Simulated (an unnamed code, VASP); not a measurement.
This is a calculation of BeTe for VASP 6.6.1.

Contents of POSCAR:

```
BeTe
1.0
    0.0000000000      2.6803100000      2.6803100000
    2.6803100000      0.0000000000      2.6803100000
    2.6803100000      2.6803100000      0.0000000000
Be Te
1 1
Direct
    0.5000000000      0.5000000000      0.5000000000
    0.0000000000      0.0000000000      0.0000000000
```

INCAR.step1

```
SYSTEM = BeTe
  ALGO = Normal
  EDIFF = 1E-5
  ENCUT = 520
  GGA = PE
  ISIF = 2
  ISMEAR = -1
  LASPH = .True.
  LCHARG = .False.
  LREAL = .False.
  LWAVE = .True.
  NBANDS = 11
  NELM = 60
  PREC = Accurate
  SIGMA = 0.05
```

Contents of INCAR.step2:

```
SYSTEM = BeTe
  AEXX = 0.25
  ALGO = Normal
  EDIFF = 1E-6
  ENCUT = 520
  GGA = PE
  HFSCREEN = 0.2
  ISIF = 2
  ISMEAR = -1
  ISTART = 1
  LASPH = .True.
  LCHARG = .False.
  LHFCALC = .True.
  LREAL = .False.
  LWAVE = .False.
  NBANDS = 11
  NELM = 60
  PREC = Accurate
  PRECFOCK = Normal
  SIGMA = 0.05
```

The input KPOINTS:

```
k-points
0
Gamma
  5 5 5
  0 0 0
```

Potentials or basis: VASP PAW PBE potentials, release 64 (Be, Te).

Command:

```console
$ cat potpaw_PBE.64/Be/POTCAR potpaw_PBE.64/Te/POTCAR > POTCAR
$ cp INCAR.step1 INCAR
$ mpirun -np 1 vasp_std > vasp.out
$ cp INCAR.step2 INCAR
$ mpirun -np 1 vasp_std > vasp.out
```

Q: Set up the same calculation for the unnamed code. Potentials there: unnamed-code PAW.

A: As run (the cutoff follows the program's own potentials):

File input.yaml:

```yaml
crystal:
  lattice:
    - [0.0, 2.68031, 2.68031]
    - [2.68031, 0.0, 2.68031]
    - [2.68031, 2.68031, 0.0]
  atoms:
    - { symbol: Be, position: [0.5, 0.5, 0.5] }
    - { symbol: Te, position: [0.0, 0.0, 0.0] }
hamiltonian:
  xc: { exchange: pbe, correlation: pbe, exx: { coeff: 0.25, omega: 0.2 } }
  pseudopotentials: { kind: paw }
kpoints:
  mp_grid: { grid: [5, 5, 5] }
scf:
  occupations: { method: fermi_dirac, width: 0.05 }
output:
  forces: true
  stress: true
  eigenvalues: true
```

Potentials or basis: unnamed-code PAW.

Launch:

```console
$ dft run input.yaml --threads 2 --pin off --max-ram 5632MiB --backend cpu --events-out ev --progress --plain --runs-dir out
```

Both were run:

|  | VASP | unnamed code | unnamed code less VASP |
| --- | --- | --- | --- |
| gap on the k mesh at the Fermi level (eV) | none | none | - |
| pressure (GPa) | -1.0 | -0.7 | +0.25 |

VASP's potentials were made for PBE, not for PBE-based screened hybrid. A gap of «none» marks a metal or a gap that the smearing closes. The functional is the same, so the differences come from potentials, cutoffs and numerics. VASP's potentials hold 8 valence electrons a cell and the unnamed code's 18, so a difference there can come from the potentials and not from the codes.

The k mesh is coarse, so the values compare programs but aren't converged. Neither program's run includes spin-orbit coupling.

Time and hardware:

- unnamed code: 11 s of wall time on 2 threads of an Arm Neoverse V1, started by `dft run input.yaml --threads 2 --pin off --max-ram 5632MiB --backend cpu --events-out ev --progress --plain --runs-dir out`.

Each run was timed once on a host shared with other jobs, which can slow it. A time includes anything else that the run computed. The unnamed code was a development build. These times show the scale of the cost.
